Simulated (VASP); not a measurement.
Write the native input for VASP 6.6.1 that does the following.

* Task: single point
* Functional: PBEsol
* Potentials or basis: VASP PAW PBE potentials, release 64 (Li_sv)
* Cutoff: 750 eV
* k mesh: 13 × 13 × 7
* Occupations: methfessel-paxton, width 0.2 eV
* Spin: no spin polarisation
* Dipole correction: no
* Further INCAR settings: ALGO = Normal; EDIFF = 1e-06; NBANDS = 10

The structure of Li lies in POSCAR:

```
Li
1.0
    3.0902600000      0.0000000000      0.0000000000
   -1.5451300000      2.6762436333      0.0000000000
    0.0000000000      0.0000000000      5.0930000000
Li
2
Direct
    0.3333333333      0.6666666667      0.2500000000
    0.6666666667      0.3333333333      0.7500000000
```

This isn't the form of Li at room conditions, which is bcc.

One way to write it, as run:

INCAR

```
PREC = Accurate ; ENCUT = 750
EDIFF = 1E-6 ; ISMEAR = 1
SIGMA = 0.2 ; LREAL = False
LASPH = True ; NELM = 120
ALGO = Normal ; ISIF = 2
LWAVE = False ; LCHARG = True
GGA = PS ; LELF = True
LVHAR = True ; NBANDS = 10
GGA_COMPAT = False
```

KPOINTS

```
Automatic mesh
0
Gamma
  13 13 7
```

Potentials or basis: VASP PAW PBE potentials, release 64 (Li_sv).

Launch:

```console
$ cat potpaw_PBE.64/Li_sv/POTCAR > POTCAR
$ mpirun -np 1 vasp_std > vasp.out
```

Results of the run:

```
Pressure               : -0.6 GPa
Band gap on the k mesh : zero (bands 3 and 4 overlap by 3.71 eV)
```

Caveat: the PAW data sets were made with another functional, which shifts forces and pressure a little.

Wall time 33 s on 1 thread of Intel Xeon 8481C (shared host), peak memory 0.2 GiB.
